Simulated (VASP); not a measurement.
# DyMgF (P-6m2) in VASP: notebook

DyMgF is run at these levels: PBE; tasks: single point.

Program: VASP 6.6.1. These are calculated values, not measurements. Logs are shortened: lines on timing, memory, paths and dates and some standing lists are left out, and cuts for length are marked.

### Step 1. The cell of the first run

The structure is hexagonal, space group P-6m2 (No. 187). Conventional cell: a = 3.469 Å, b = 3.469 Å, c = 6.406 Å, α = 90.00°, β = 90.00°, γ = 120.00°. Within 4.6 Å of Dy (site symmetry -6m2) lie 6 Dy at 3.47 Å and 6 F at 3.78 Å and 6 Mg at 3.78 Å. Mg (site symmetry -6m2) has 3 F at 2.00 Å within 2.7 Å. Within 2.7 Å of F (site symmetry -6m2) lie 3 Mg at 2.00 Å.

The cell was built from a structure type or drawn by symmetry, and may not be a known phase.

### Step 2. Single point, PBE

Contents of INCAR:

```
PREC = Accurate ; ENCUT = 600
EDIFF = 1E-6 ; ISMEAR = 0
SIGMA = 0.2 ; LREAL = F
LASPH = T ; NELM = 200
ALGO = Normal ; ISIF = 2
LWAVE = F ; LCHARG = F
GGA = PE ; NBANDS = 16
GGA_COMPAT = F ; LMAXMIX = 6
```

Contents of KPOINTS:

```
regular mesh
0
Gamma
  6 6 5
```

Contents of POSCAR:

```
DyMgF
1.0
    3.4693300688      0.0000000025      0.0000000000
   -1.7346650366      3.0045279724      0.0000000000
    0.0000000000      0.0000000000      6.4064914690
Dy Mg F
1 1 1
Direct
    0.6666666667      0.3333333333      0.0000000000
    0.0000000000      0.0000000000      0.5000000000
    0.3333333333      0.6666666667      0.5000000000
```

Potentials or basis: VASP PAW PBE potentials, release 64 (Dy_3, Mg, F), 4f in core.

Launch:

```sh
> cat potpaw_PBE.64/Dy_3/POTCAR potpaw_PBE.64/Mg/POTCAR potpaw_PBE.64/F/POTCAR > POTCAR
> mpirun -np 1 vasp_std > vasp.out
```

OUTCAR:

```text
PREC = Accurate
   ENCUT = 600
   EDIFF = 1E-6
   ISMEAR = 0
   LREAL = F
   LASPH = T
   NELM = 200
   ISIF = 2
   GGA = PE

 ion  position               nearest neighbor table
   1  0.667  0.333  0.000-
   2  0.000  0.000  0.500-   3 2.00   3 2.00   3 2.00
   3  0.333  0.667  0.500-   2 2.00   2 2.00   2 2.00

  LATTYP: Found a hexagonal cell.
 ALAT       =     3.4693300688
 C/A-ratio  =     1.8466076568

  Lattice vectors:

 A1 = (   3.4693300688,   0.0000000025,   0.0000000000)
 A2 = (  -1.7346650366,   3.0045279724,   0.0000000000)
 A3 = (   0.0000000000,   0.0000000000,   6.4064914690)

Analysis of symmetry for initial positions (statically):
=====================================================================
 Subroutine PRICEL returns:
 Original cell was already a primitive cell.

 Routine SETGRP: Setting up the symmetry group for a
 hexagonal supercell.

 Subroutine GETGRP returns: Found 12 space group operations
 (whereof 12 operations were pure point group operations)
 out of a pool of 24 trial point group operations.

The static configuration has the point symmetry D_3h.

Analysis of symmetry for dynamics (positions and initial velocities):
=====================================================================
 Subroutine PRICEL returns:
 Original cell was already a primitive cell.

 Routine SETGRP: Setting up the symmetry group for a
 hexagonal supercell.

 Subroutine GETGRP returns: Found 12 space group operations
 (whereof 12 operations were pure point group operations)
 out of a pool of 24 trial point group operations.

The dynamic configuration has the point symmetry D_3h.

 Subroutine INISYM returns: Found 12 space group operations
 (whereof 12 operations are pure point group operations),
 and found     1 'primitive' translations

----------------------------------------------------------------------------------------

                                     Primitive cell

  volume of cell :      66.7793

  direct lattice vectors                    reciprocal lattice vectors
     3.469330069  0.000000003  0.000000000     0.288240087  0.166415492  0.000000000
    -1.734665037  3.004527972  0.000000000    -0.000000000  0.332830983  0.000000000
     0.000000000  0.000000000  6.406491469     0.000000000  0.000000000  0.156091677

  length of vectors
     3.469330069  3.469330069  6.406491469     0.332830983  0.332830983  0.156091677

  position of ions in fractional coordinates (direct lattice)
     0.666666667  0.333333333  0.000000000
     0.000000000  0.000000000  0.500000000
     0.333333333  0.666666667  0.500000000

  ion indices of the primitive-cell ions
   primitive index   ion index
                 1           1
                 2           2
                 3           3

----------------------------------------------------------------------------------------

 KPOINTS: regular mesh

Automatic generation of k-mesh.
 Grid dimensions read from file:
 generate k-points for:    6    6    5

 Generating k-lattice:

  Cartesian coordinates                     Fractional coordinates (reciprocal lattice)
     0.048040014  0.027735915  0.000000000     0.166666667 -0.000000000  0.000000000
    -0.000000000  0.055471831  0.000000000    -0.000000000  0.166666667  0.000000000
     0.000000000  0.000000000  0.031218335     0.000000000  0.000000000  0.200000000

  Length of vectors
     0.055471831  0.055471831  0.031218335

  Shift w.r.t. Gamma in fractional coordinates (k-lattice)
     0.000000000  0.000000000  0.000000000

 Subroutine IBZKPT returns following result:
 ===========================================

 Found     21 irreducible k-points:

 Following reciprocal coordinates:
            Coordinates               Weight
  0.000000  0.000000  0.000000      1.000000
  0.166667 -0.000000  0.000000      6.000000
  0.333333  0.000000  0.000000      6.000000
  0.500000 -0.000000  0.000000      3.000000
  0.166667  0.166667  0.000000      6.000000
  0.333333  0.166667  0.000000     12.000000
[... 13 lines left out ...]
  0.333333  0.166667  0.400000     24.000000
  0.333333  0.333333  0.400000      4.000000
   k-points           NKPTS =     21   k-points in BZ     NKDIM =     21   number of bands    NBANDS=     16
   number of dos      NEDOS =    301   number of ions     NIONS =      3
   total plane-waves  NPLWV =  42336
   dimension x,y,z NGX =    28 NGY =   28 NGZ =   54
   dimension x,y,z NGXF=    56 NGYF=   56 NGZF=  108
   ions per type =               1   1   1
   NGX,Y,Z   is equivalent  to a cutoff of  13.42, 13.42, 14.01 a.u.
   NGXF,Y,Z  is equivalent  to a cutoff of  26.83, 26.83, 28.03 a.u.
 SYSTEM =  unknown system
   PREC   = accura    normal or accurate (medium, high low for compatibility)
   ISTART =      0    job   : 0-new  1-cont  2-samecut
   ICHARG =      2    charge: 1-file 2-atom 10-const
   ISPIN  =      1    spin polarized calculation?
   LNONCOLLINEAR =      F non collinear calculations
[... 29 lines left out ...]
   GGA     = PE    functional components
   LHFCALC =     F    Hartree Fock is set to
   AEXX    =    0.0000 exact exchange contribution
   IVDW    =     0    specifies the selected vdW correction
   LEPSILON=     F    determine dielectric tensor
   LRPA    =     F    only Hartree local field effects (RPA)
 non-spin polarized calculation
 Gauss-broadening in eV      SIGMA  =   0.20
  energy-cutoff  :      600.00
  volume of cell :       66.78
 maximum number of plane-waves:      2241
 NGX is ok and might be reduce to    28
   NGX = 13   NGY = 13   NGZ = 25

 number of electron      18.0000001 magnetization

 Free energy of the ion-electron system (eV)
  ---------------------------------------------------
  ext. energy  EPLUGINS =         0.00000000
  ---------------------------------------------------
  free energy    TOTEN  =       -11.65793303 eV

  energy without entropy =      -11.62132813  energy(sigma->0) =      -11.63963058

 E-fermi :   3.1523     XC(G=0):  -9.0962

 val. band max:        2.9982255575   @ k =   0.1667   0.1667   0.0000
 cond. band min:       3.1946035841   @ k =   0.3333   0.3333   0.0000
 fundamental gap:      0.1963780265
 Fermi energy:         3.1523476462

 k-point     1 :       0.0000    0.0000    0.0000
  band No.  band energies     occupation
      1     -23.0325      2.00000
      2     -20.6488      2.00000
      3     -20.2521      2.00000
      4     -20.2521      2.00000
      5      -4.6433      2.00000
      6      -4.6433      2.00000
[... 8 lines left out ...]
     15       7.3599      0.00000
     16      12.6877      0.00000

 k-point     2 :       0.1667   -0.0000    0.0000
  band No.  band energies     occupation
      1     -23.0058      2.00000
      2     -20.6255      2.00000
      3     -20.4127      2.00000
      4     -20.2888      2.00000
      5      -4.9495      2.00000
      6      -4.6735      2.00000
[... 8 lines left out ...]
     15       7.3719      0.00000
     16      10.2880      0.00000

 k-point     3 :       0.3333    0.0000    0.0000
  band No.  band energies     occupation
      1     -22.9520      2.00000
      2     -20.7195      2.00000
      3     -20.5786      2.00000
      4     -20.3611      2.00000
      5      -5.4345      2.00000
      6      -4.7328      2.00000
[... 8 lines left out ...]
     15       7.6315      0.00000
     16       8.6948      0.00000

 k-point     4 :       0.5000   -0.0000    0.0000
  band No.  band energies     occupation
      1     -22.9249      2.00000
      2     -20.8664      2.00000
      3     -20.5549      2.00000
      4     -20.3968      2.00000
      5      -5.6380      2.00000
      6      -4.7620      2.00000
[... 8 lines left out ...]
     15       8.9520      0.00000
     16       9.2113      0.00000
[... 267 lines left out ...]
 k-point    19 :       0.1667    0.1667    0.4000
  band No.  band energies     occupation
      1     -22.9660      2.00000
      2     -20.6154      2.00000
      3     -20.5894      2.00000
      4     -20.3743      2.00000
      5      -5.2601      2.00000
      6      -4.7753      2.00000
[... 8 lines left out ...]
     15       9.3808      0.00000
     16      10.1702      0.00000

 k-point    20 :       0.3333    0.1667    0.4000
  band No.  band energies     occupation
      1     -22.9249      2.00000
      2     -20.7904      2.00000
      3     -20.5549      2.00000
      4     -20.4798      2.00000
      5      -5.4943      2.00000
      6      -4.9168      2.00000
[... 8 lines left out ...]
     15       8.7556      0.00000
     16      10.0772      0.00000

 k-point    21 :       0.3333    0.3333    0.4000
  band No.  band energies     occupation
      1     -22.9114      2.00000
      2     -20.6849      2.00000
      3     -20.6826      2.00000
      4     -20.5434      2.00000
      5      -5.2843      2.00000
      6      -5.2624      2.00000
[... 8 lines left out ...]
     15       8.8241      0.00000
     16       8.8252      0.00000

------------------------ aborting loop because EDIFF is reached ----------------------------------------

  FORCE on cell =-STRESS in cart. coord.  units (eV):
  Direction    XX          YY          ZZ          XY          YZ          ZX
  --------------------------------------------------------------------------------------
  -------------------------------------------------------------------------------------
  Total        0.1913105      0.1913105      0.2705638     -0.0000000     -0.0000000      0.0000000
  in kB        4.5899423      4.5899423      6.4913962     -0.0000000     -0.0000000      0.0000000
  external PRESSURE =       5.2237603 kB  Pullay stress =       0.0000000 kB

 VOLUME and BASIS-vectors are now :
 -----------------------------------------------------------------------------
  energy-cutoff  :      600.00
  volume of cell :       66.78
      direct lattice vectors                 reciprocal lattice vectors
     3.469330069  0.000000003  0.000000000     0.288240087  0.166415492  0.000000000
    -1.734665037  3.004527972  0.000000000    -0.000000000  0.332830983  0.000000000
     0.000000000  0.000000000  6.406491469     0.000000000  0.000000000  0.156091677

 POSITION                                       TOTAL-FORCE (eV/Angst)
 -----------------------------------------------------------------------------------
      1.73467      1.00151      0.00000        -0.000000      0.000000      0.000000
      0.00000      0.00000      3.20325        -0.000000     -0.000000      0.000000
     -0.00000      2.00302      3.20325         0.000000     -0.000000      0.000000
 -----------------------------------------------------------------------------------
    total drift:                                0.000001     -0.000001     -0.000000

  FREE ENERGIE OF THE ION-ELECTRON SYSTEM (eV)
  ---------------------------------------------------
  free  energy   TOTEN  =       -11.6579330303 eV

  energy  without entropy=      -11.6213281275  energy(sigma->0) =      -11.63963058
```

Wall time 12 s (1 thread of AMD EPYC 9R45 (Zen 5), shared host); peak memory 0.18 GiB.

What came out:

* Free energy: -11.6579 eV
* Pressure: 0.5 GPa
* Band gap on the k mesh: zero (bands 9 and 10 overlap by 0.29 eV)

Levels at points of the mesh, in eV from the Fermi level:
| k point | band 6 | band 7 | band 8 | band 9 | band 10 | band 11 | band 12 | band 13 |
| --- | --- | --- | --- | --- | --- | --- | --- | --- |
| (0.00, 0.00, 0.00) | -7.80 | -7.49 | -4.53 | -1.45 | 0.30 | 1.92 | 1.92 | 3.89 |
| (0.50, 0.00, 0.00) | -7.91 | -7.19 | -1.59 | -0.52 | 0.63 | 0.80 | 3.14 | 3.16 |

Caveat: spin-orbit coupling is left out, which moves the levels of the heavy elements; the 4f electrons are frozen in the core, so they carry no moment and show no levels; the run has no spin polarisation. Spin polarisation is off, so any magnetic state and its effect on volume and gap are missing.

### Step 3. Single point, PBE

This run uses another cell than the first one, of 22.46 Å³/atom.

Contents of INCAR:

```
SYSTEM = DyMgF
PREC     = Accurate       ! precision mode
ENCUT    = 600            ! plane-wave cutoff, eV
EDIFF    = 1E-6           ! SCF threshold, eV
ISMEAR   = 0              ! smearing method
SIGMA    = 0.2            ! smearing width, eV
LREAL    = .FALSE.        ! projectors in reciprocal space
LASPH    = .TRUE.         ! aspherical terms in the spheres
NELM     = 200            ! most SCF steps
ALGO     = Normal         ! electronic algorithm
ISIF     = 2              ! what is computed and relaxed
LWAVE    = .FALSE.        ! write WAVECAR
LCHARG   = .FALSE.        ! write CHGCAR
GGA      = PE             ! functional
NBANDS   = 16             ! bands
GGA_COMPAT= .FALSE.      
LMAXMIX  = 6              ! l up to which the mixer works
```

Contents of KPOINTS:

```
Automatic mesh
0
G
  6 6 4
  0 0 0
```

Contents of POSCAR:

```
DyMgF
1.0
    3.4774939121      0.0000000025      0.0000000000
   -1.7387469582      3.0115980681      0.0000000000
    0.0000000000      0.0000000000      6.4341594616
Dy Mg F
1 1 1
Direct
    0.0000000000      0.0000000000      0.0000000000
    0.6666666667      0.3333333333      0.5000000000
    0.3333333333      0.6666666667      0.5000000000
```

Potentials or basis: VASP PAW PBE potentials, release 64 (Dy_3, Mg, F), 4f in core.

Launch:

```sh
> cat potpaw_PBE.64/Dy_3/POTCAR potpaw_PBE.64/Mg/POTCAR potpaw_PBE.64/F/POTCAR > POTCAR
> mpirun -np 1 vasp_std > vasp.out
```

It took 12 s on 1 thread of AMD EPYC 9R45 (Zen 5), shared host; peak memory 0.18 GiB.

Results (log left out):

| Property | Result |
| --- | --- |
| Free energy | -11.6590 eV |
| Pressure | 0.1 GPa |
| Band gap on the k mesh | zero (bands 9 and 10 overlap by 0.29 eV) |

Stress tensor (GPa, compression positive):
```
0.02 0.00 0.00
0.00 0.02 0.00
0.00 0.00 0.37
```

Levels at points of the mesh, in eV from the Fermi level:
```tsv
k point	band 7	band 8	band 9	band 10	band 11	band 12
(0.00, 0.00, 0.00)	-7.45	-4.51	-1.45	0.29	1.91	1.91
(0.50, 0.00, 0.00)	-7.15	-1.57	-0.51	0.63	0.80	3.13
(0.00, 0.00, 0.50)	-7.58	-3.69	-2.45	0.28	1.91	1.91
(0.50, 0.00, 0.50)	-7.14	-1.58	-0.86	0.95	1.66	1.89
```

Caveat: spin-orbit coupling is left out, which moves the levels of the heavy elements; the 4f electrons are frozen in the core, so they carry no moment and show no levels; the run has no spin polarisation.

### Step 4. Single point, PBE

This run uses another cell than the first one, of 23.70 Å³/atom.

Contents of INCAR:

```
SYSTEM = DyMgF
PREC     = Accurate       ! precision mode
ENCUT    = 600            ! plane-wave cutoff, eV
EDIFF    = 1E-6           ! SCF threshold, eV
ISMEAR   = 0              ! smearing method
SIGMA    = 0.1            ! smearing width, eV
LREAL    = .False.        ! projectors in reciprocal space
LASPH    = .True.         ! aspherical terms in the spheres
NELM     = 200            ! most SCF steps
ALGO     = Normal         ! electronic algorithm
ISIF     = 2              ! what is computed and relaxed
LWAVE    = .False.        ! write WAVECAR
LCHARG   = .True.         ! write CHGCAR
GGA      = PE             ! functional
LELF     = .True.         ! ELF
LVHAR    = .True.       
NBANDS   = 16             ! bands
GGA_COMPAT= .False.      
LMAXMIX  = 6              ! l up to which the mixer works
```

Contents of KPOINTS:

```
regular mesh
0
Gamma
  6 6 4
  0 0 0
```

Contents of POSCAR:

```
DyMgF
1.0
    3.8641637748      0.0000000000      0.0000000000
   -1.9320818874      3.3464639934      0.0000000000
    0.0000000000      0.0000000000      5.4993433411
Dy Mg F
1 1 1
Direct
    0.6666666667      0.3333333333      0.5000000000
    0.0000000000      0.0000000000      0.0000000000
    0.3333333333      0.6666666667      0.5000000000
```

Launch:

```sh
> cat potpaw_PBE.64/Dy_3/POTCAR potpaw_PBE.64/Mg/POTCAR potpaw_PBE.64/F/POTCAR > POTCAR
> mpirun -np 1 vasp_std > vasp.out
```

It took 14 s on 1 thread of AMD EPYC 9R45 (Zen 5), shared host; peak memory 0.2 GiB.

The run converged. Its results:

```yaml
Free_energy: -12.3262 eV
Pressure: 1.1 GPa
Band_gap_on_the_k_mesh: zero (bands 9 and 10 overlap by 1.24 eV)
```

Stress tensor (GPa, compression positive):
```
0.60 0.00 0.00
0.00 0.60 0.00
0.00 0.00 2.11
```

Levels at points of the mesh, in eV from the Fermi level:
```
           k point  band 6  band 7  band 8  band 9  band 10  band 11  band 12  band 13
(0.00, 0.00, 0.00)   -8.42   -7.38   -4.69    0.60     1.09     2.86     2.86     4.43
(0.50, 0.00, 0.00)   -7.68   -7.59   -1.89   -0.99     0.34     1.49     2.11     4.18
(0.00, 0.00, 0.50)   -8.42   -7.49   -3.33   -2.17     1.63     2.63     2.63     4.57
(0.50, 0.00, 0.50)   -7.68   -7.63   -1.52   -0.26    -0.17     1.38     1.66     3.80
```

Caveat: spin-orbit coupling is left out, which moves the levels of the heavy elements; the 4f electrons are frozen in the core, so they carry no moment and show no levels; the run has no spin polarisation. Spin polarisation is off, so any magnetic state and its effect on volume and gap are missing.

### Step 5. Single point, PBE

This run uses another cell than the first one, of 24.67 Å³/atom.

Contents of INCAR:

```
SYSTEM = DyMgF
  ALGO = Normal
  EDIFF = 1E-6
  ENCUT = 600
  GGA = PE
  GGA_COMPAT = .False.
  ISIF = 2
  ISMEAR = 0
  LASPH = .True.
  LCHARG = .False.
  LMAXMIX = 6
  LREAL = .False.
  LWAVE = .False.
  NBANDS = 16
  NELM = 200
  PREC = Accurate
  SIGMA = 0.2
```

Contents of KPOINTS:

```
k-points
0
Gamma
  6 6 5
  0 0 0
```

Contents of POSCAR:

```
DyMgF
1.0
    5.2023436353     -0.0000000041      0.0000000000
   -2.6011718141      4.5053617494      0.0000000000
    0.0000000000      0.0000000000      3.1571452695
Dy Mg F
1 1 1
Direct
    0.0000000000      0.0000000000      0.0000000000
    0.3333333333      0.6666666667      0.0000000000
    0.6666666667      0.3333333333      0.5000000000
```

Launch:

```sh
> cat potpaw_PBE.64/Dy_3/POTCAR potpaw_PBE.64/Mg/POTCAR potpaw_PBE.64/F/POTCAR > POTCAR
> mpirun -np 1 vasp_std > vasp.out
```

Wall time 16 s (1 thread of AMD EPYC 9R45 (Zen 5), shared host); peak memory 0.2 GiB.

Results (log left out):

```
Free energy            : -8.6783 eV
Pressure               : 0.0 GPa
Band gap on the k mesh : zero (bands 9 and 10 overlap by 0.40 eV)
```

Levels at points of the mesh, in eV from the Fermi level:
```tsv
k point	band 6	band 7	band 8	band 9	band 10	band 11	band 12	band 13
(0.00, 0.00, 0.00)	-3.78	-3.78	-2.70	-1.05	0.07	0.07	4.26	4.26
(0.50, 0.00, 0.00)	-3.73	-2.71	-2.40	-1.73	-0.11	0.60	1.48	3.36
```

Caveat: the k points lie up to 0.40 Å⁻¹ apart; spin-orbit coupling is left out, which moves the levels of the heavy elements; the 4f electrons are frozen in the core, so they carry no moment and show no levels; the run has no spin polarisation. With open d or f shells a metallic result of PBE can be an artefact of self-interaction; +U or a hybrid may open a gap.

### Step 6. Summary

| cell | k mesh | smearing | gap on the mesh (eV) | pressure (GPa) |
| --- | --- | --- | --- | --- |
| a = 3.469, b = 3.469, c = 6.406 Å, angles 90.0, 90.0, 120.0°, 3 atoms, atomic positions A | 6 × 6 × 5 | gaussian 0.2 eV | none | 0.5 |
| a = 3.477, b = 3.477, c = 6.434 Å, angles 90.0, 90.0, 120.0°, 3 atoms, atomic positions A | 6 × 6 × 4 | gaussian 0.2 eV | none | 0.1 |
| a = 3.864, b = 3.864, c = 5.499 Å, angles 90.0, 90.0, 120.0°, 3 atoms, atomic positions B | 6 × 6 × 4 | gaussian 0.1 eV | none | 1.1 |
| a = 5.202, b = 5.202, c = 3.157 Å, angles 90.0, 90.0, 120.0°, 3 atoms, atomic positions C | 6 × 6 × 5 | gaussian 0.2 eV | none | 0.0 |

Alike in all rows: task single point; level PBE; potentials or basis VASP PAW PBE potentials, release 64 (Dy_3, Mg, F), 4f in core; no spin polarisation; cutoff (eV) 600.

Caveats: some runs use coarse meshes; spin-orbit coupling is left out, which moves the levels of the heavy elements; the 4f electrons are frozen in the core, so they carry no moment and show no levels; the run has no spin polarisation.

Absolute energies hang on the potentials; compare differences alone.
